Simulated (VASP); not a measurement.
A run of VASP 6.6.1:

INCAR

```
SYSTEM = Co3Ni5BRu15
PREC     = Accurate       ! precision mode
ENCUT    = 420            ! plane-wave cutoff, eV
EDIFF    = 1E-6           ! SCF threshold, eV
ISMEAR   = -1             ! smearing method
SIGMA    = 0.2077         ! smearing width, eV
LREAL    = Auto         
LASPH    = .TRUE.         ! aspherical terms in the spheres
NELM     = 120            ! most SCF steps
ALGO     = Normal         ! electronic algorithm
ISIF     = 2              ! what is computed and relaxed
LWAVE    = .FALSE.        ! write WAVECAR
LCHARG   = .FALSE.        ! write CHGCAR
GGA      = PE             ! functional
NBANDS   = 163            ! bands
ISYM     = -1           
GGA_COMPAT= .FALSE.
```

The input KPOINTS:

```
explicit points
1
Reciprocal
  0.25000000   0.25000000   0.25000000 1
```

POSCAR

```
Co3Ni5BRu15
1.0
    6.6433420000      0.4249620000      0.2441070000
    0.4249620000      7.1034400000     -0.0231330000
    0.2441070000     -0.0231330000      6.5337520000
Ru Ni Co B
15 5 3 1
Direct
    0.4088060102      0.3703723418      0.0087203210
    0.6231039186      0.3233739163      0.3391993728
    0.8798791258      0.6543576866      0.2692585520
    0.6930647771      0.2662219762      0.8567858941
    0.6446275378      0.9545545624      0.2247554876
    0.2702952294      0.1242499206      0.3240417322
    0.8385852897      0.8701662129      0.7585425672
    0.0312870492      0.1983976038      0.8211767364
    0.8966557463      0.0930292489      0.4602216462
    0.0523858188      0.3272016974      0.1614406870
    0.9655408876      0.5384733241      0.8604217323
    0.6080067831      0.6566725555     -0.0041984920
    0.6497583695      0.5639932564      0.6307817147
    0.4894840742      0.0162330414      0.6051340838
    0.3283529677      0.3553857712      0.6667547041
    0.2840110308      0.7630915299      0.7367739877
    0.9493147022      0.4175694176      0.5062887709
    0.0066498531      0.9688036071      0.1376487902
    0.2340167386      0.6685653152      0.0877890372
    0.0961521094      0.8011405974      0.4507914262
    0.3842105851     -0.0076553009      0.9778207708
    0.2871734912      0.4777872261      0.3348772026
    0.4318642150      0.7249067515      0.3579516318
    0.7051726920      0.8261020868      0.4712836712
```

Potentials or basis: VASP PAW PBE potentials, release 64 (Ru_pv, Ni, Co, B).

Launch:

```console
$ cat potpaw_PBE.64/Ru_pv/POTCAR potpaw_PBE.64/Ni/POTCAR potpaw_PBE.64/Co/POTCAR potpaw_PBE.64/B/POTCAR > POTCAR
$ mpirun -np 1 vasp_std > vasp.out
```

Hardware: 1 thread of Intel Xeon 8259CL, on a shared host.

Task: How long does it take, and how much memory?

Result: Wall time 9.3 min on 1 thread of Intel Xeon 8259CL, with other jobs on the host, peak memory 0.36 GiB. Counts: scf iterations 40, k points 1.
